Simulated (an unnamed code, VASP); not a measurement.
One calculation of C, two programs

```xyz
2
Lattice="2.4647 0.0000 0.0000 -1.2324 2.1345 0.0000 0.1070 0.0000 3.5674" Properties=species:S:1:pos:R:3 pbc="T T T"
C     0.0000    1.4230    0.0000
C     1.2324    0.7115    0.0000
```

Change from the starting cell: shear of c along a, cell held, atoms relaxed: +3.0 %.

Alike in both runs: functional PBE; dispersion D3(BJ); k mesh 24 × 24 × 14; occupations gaussian, width 0.1 eV; no spin polarisation.

The unnamed code relaxed the structure, and its values are those at the end. VASP's run is a single point on that final structure, the one shown.

|  | VASP | unnamed code |
| --- | --- | --- |
| version | VASP 6.6.1 | unnamed code |
| potentials or method | VASP PAW PBE potentials, release 64 (C) | scalar-relativistic, plane waves, PAW |
| plane-wave cutoff (eV) | 520 | 420 |
| valence electrons in the cell | 8 | 8 |

VASP gave:

- gap on the k mesh at the Fermi level (eV): none
- pressure (GPa): 0.4

Question: Which values does the unnamed code return?

Answer: gap on the k mesh at the Fermi level (eV): none; pressure (GPa): 0.0.

A gap of «none» marks a metal or a gap that the smearing closes. The unnamed code's warnings: stress scf threshold loose.

How long it took:

- unnamed code: 21 s of wall time on 1 thread of an Intel Xeon 6975P-C (Granite Rapids), started by `dft run input.yaml --threads 1 --pin off --max-ram 2560MiB --backend cpu --events-out ev --progress --plain --runs-dir out`.

Each run was timed once on a shared host, so it is rough. The unnamed code's time covers its whole relaxation, of 2 steps. The unnamed code was a development build. These times show the scale of the cost.
